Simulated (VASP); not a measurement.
Input of a VASP 6.6.1 run:

INCAR

```
SYSTEM = RbTlS
PREC = Accurate ; ENCUT = 500
EDIFF = 1E-7 ; ISMEAR = 0
SIGMA = 0.15 ; LREAL = .FALSE.
LASPH = .TRUE. ; NELM = 120
ALGO = Normal ; ISIF = 3
LWAVE = .FALSE. ; LCHARG = .FALSE.
GGA = PE ; IBRION = 2
NSW = 36 ; EDIFFG = -0.08
GGA_COMPAT = .FALSE. ; NELMIN = 4
```

Contents of KPOINTS:

```
Automatic mesh
0
G
  3 3 4
  0 0 0
```

Contents of POSCAR:

```
RbTlS
1.0
    6.0144757000      0.0000000000      0.0000000000
   -3.0072378500      5.2086887500      0.0000000000
    0.0000000000      0.0000000000      3.7646855600
Rb Tl S
1 1 1
Direct
    0.0000000000      0.0000000000      0.4872164700
    0.3333333300      0.6666666700      0.9335330600
    0.6666666700      0.3333333300      0.5571364100
```

Potentials or basis: VASP PAW PBE potentials, release 64 (Rb_sv, Tl_d, S).

Run with:

```bash
$ cat potpaw_PBE.64/Rb_sv/POTCAR potpaw_PBE.64/Tl_d/POTCAR potpaw_PBE.64/S/POTCAR > POTCAR
$ mpirun -np 1 vasp_std > vasp.out
```

**Question.** Predict the space group after relaxing (to 0.1 Å).

**Answer.** P3m1 (No. 156).

**Question.** What does it give for the band gap on the k mesh?

**Answer.** 1.74 eV (least direct gap 1.98 eV).

**Question.** Predict the relaxed cell.

**Answer.** a = 4.597 Å, b = 4.597 Å, c = 5.884 Å, α = 90.00°, β = 90.00°, γ = 120.00°.

**Question.** Predict the relaxed volume.

**Answer.** 35.90 Å³/atom.

Final structure:
```cif
data_structure
_symmetry_space_group_name_H-M 'P 1'
_symmetry_Int_Tables_number 1
_cell_length_a 4.5971
_cell_length_b 4.5971
_cell_length_c 5.8837
_cell_angle_alpha 90.000
_cell_angle_beta 90.000
_cell_angle_gamma 120.000
_cell_volume 107.69
loop_
_atom_site_label
_atom_site_type_symbol
_atom_site_fract_x
_atom_site_fract_y
_atom_site_fract_z
_atom_site_occupancy
Rb1 Rb 0.00000 0.00000 0.37285 1
Tl1 Tl 0.33333 0.66667 0.91037 1
S1 S 0.66667 0.33333 0.69467 1
```

Caveat: a cell axis changed by over 15 % at a fixed basis, so the end point is rough; spin-orbit coupling is left out, which moves the levels of the heavy elements. A k mesh can miss the band edges.

Cost: the PBE cell relaxation behind this (3 atoms in its input) took 5.9 min of wall time on one MPI rank of Intel Xeon 8481C. The host was shared with other jobs.
